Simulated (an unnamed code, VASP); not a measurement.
TlAs2: VASP beside the unnamed code

```
Tl As
1.0
     5.01642    0.00000    0.00000
     0.00000    5.01642    0.00000
     0.00000    0.00000    6.88093
Tl As
2 4
Cartesian
  0.0000 2.5082 4.6320
  2.5082 0.0000 2.2489
  0.0000 0.0000 0.0000
  2.5082 2.5082 0.0000
  0.0000 2.5082 0.9816
  2.5082 0.0000 5.8993
```

Alike in both runs: functional PBE; k mesh 8 × 8 × 6; occupations gaussian, width 0.1 eV; no spin polarisation.

The unnamed code relaxed the structure, and its values are those at the end. VASP's run is a single point on that final structure, the one shown.

|  | VASP | unnamed code |
| --- | --- | --- |
| version | VASP 6.6.1 | unnamed code |
| potentials or method | VASP PAW PBE potentials, release 64 (Tl_d, As) | scalar-relativistic, plane waves, PAW |
| plane-wave cutoff (eV) | 520 | 420 |
| valence electrons in the cell | 46 | 86 |

VASP gave:

```
gap on the k mesh at the Fermi level (eV) : none
pressure (GPa)                            : 0.0
rms of the force components (eV/Å)        : 0.005
```

Task: Estimate the unnamed code's values.

Result: gap on the k mesh at the Fermi level (eV): none; pressure (GPa): 0.0; rms of the force components (eV/Å): 0.001.

A gap of «none» marks a metal or a gap that the smearing closes. With one functional, cell and mesh, what is left measures potentials, basis and numerics. VASP's potentials hold 46 valence electrons a cell and the unnamed code's 86, so a difference there can come from the potentials and not from the codes.

Neither program's run includes spin-orbit coupling.

How long it took:

|  | VASP | unnamed code |
| --- | --- | --- |
| wall time | not given | 112 s |
| run on | 1 core | 1 thread |
| processor | virtual AMD Turin | AMD EPYC 9R45 (Zen 5) |
| launch command | `mpirun -np 1 vasp_std > vasp.out` | `dft run input.yaml --threads 1 --pin off --max-ram 2560MiB --backend cpu --events-out ev --progress --plain --runs-dir out` |

Each run was timed once on a host shared with other jobs, which can slow it. The unnamed code's time covers its whole relaxation, of 9 steps. The unnamed code was a development build.
